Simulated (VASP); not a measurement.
Set up this calculation in VASP 6.6.1, as the native input.

* Task: single point
* Functional: PBE
* Potentials or basis: VASP PAW PBE potentials, release 64 (Rb_sv, Tl_d, S)
* Cutoff: 500 eV
* k mesh: 3 × 3 × 3
* Occupations: gaussian, width 0.15 eV
* Spin: no spin polarisation
* Dipole correction: no
* Further INCAR settings: ALGO = Normal; EDIFF = 1e-06; NBANDS = 21

The structure of RbTlS lies in POSCAR:

```
RbTlS
1.0
    2.8973466646      1.6727838752      3.8374534448
   -2.8973466646      1.6727838752      3.8374534448
    0.0000000000     -3.3455677551      3.8374534427
Rb Tl S
1 1 1
Direct
    0.8756993916      0.8756993916      0.8756993916
    0.3515297020      0.3515297020      0.3515297020
    0.5948053064      0.5948053064      0.5948053064
```

The cell was built from a structure type or drawn by symmetry, and may not be a known phase.

These files were run (other wordings do the same):

INCAR

```
PREC = Accurate
ENCUT = 500
EDIFF = 1E-6
ISMEAR = 0
SIGMA = 0.15
LREAL = F
LASPH = T
NELM = 120
ALGO = Normal
ISIF = 2
LWAVE = F
LCHARG = F
GGA = PE
NBANDS = 21
GGA_COMPAT = F
```

KPOINTS

```
regular mesh
0
Gamma
  3 3 3
```

Potentials or basis: VASP PAW PBE potentials, release 64 (Rb_sv, Tl_d, S).

Command:

```bash
$ cat potpaw_PBE.64/Rb_sv/POTCAR potpaw_PBE.64/Tl_d/POTCAR potpaw_PBE.64/S/POTCAR > POTCAR
$ mpirun -np 1 vasp_std > vasp.out
```

It gave:

```
Pressure               : 0.1 GPa
Largest force          : 0.026 eV/Å
Band gap on the k mesh : 1.81 eV (least direct gap 1.95 eV)
```

Caveat: the k points lie up to 0.46 Å⁻¹ apart; spin-orbit coupling is left out, which moves the levels of the heavy elements; an odd mesh through Γ misses points on the zone boundary, where band edges can lie.

Wall time 11 s on 1 thread of Intel(R) Xeon(R) 6975P-C (Granite Rapids), with other jobs on the host, peak memory 0.23 GiB.
